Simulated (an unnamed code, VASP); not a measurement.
## ZnSe: VASP beside the unnamed code

```
CELL_PARAMETERS angstrom
4.06540 0.00000 0.00000
-2.03270 3.52074 0.00000
0.00000 0.00000 18.01250
ATOMIC_POSITIONS crystal
Zn 0.33333 0.66667 0.26405
Zn 0.00000 0.00000 0.46426
Se 0.66667 0.33333 0.24983
Se 0.33333 0.66667 0.45003
```

Alike in both runs: task single point; functional PBE; dispersion D3(BJ); k mesh 9 × 9 × 1; occupations gaussian, width 0.05 eV; no spin polarisation.

|  | VASP | unnamed code |
| --- | --- | --- |
| version | VASP 6.6.1 | unnamed code |
| potentials or method | VASP PAW PBE potentials, release 64 (Zn, Se), cutoff 400 eV | scalar-relativistic, plane waves, PAW |
| valence electrons in the cell | 36 | 56 |

|  | VASP | unnamed code | unnamed code less VASP |
| --- | --- | --- | --- |
| gap on the k mesh at the Fermi level (eV) | 0.99 | 0.99 | -0.002 |
| least direct gap on the mesh (eV) | 0.99 | 0.99 | -0.002 |
| rms of the force components (eV/Å) | 0.071 | 0.069 | -0.0022 |

VASP's potentials hold 36 valence electrons a cell and the unnamed code's 56, so a difference there can come from the potentials and not from the codes.

Time and hardware:

|  | VASP | unnamed code |
| --- | --- | --- |
| wall time | not given | 6.5 s |
| run on | 1 core | 1 thread |
| processor | Intel Xeon 6975P-C (Granite Rapids) | Intel Xeon 6975P-C (Granite Rapids) |
| launch command | `mpirun -np 1 vasp_std > vasp.out` | `dft run input.yaml --threads 1 --pin off --max-ram 3072MiB --backend cpu --events-out ev --progress --plain --runs-dir out` |

Each run was timed once on a shared host, so it is rough. A time includes anything else that the run computed. The unnamed code was a development build.
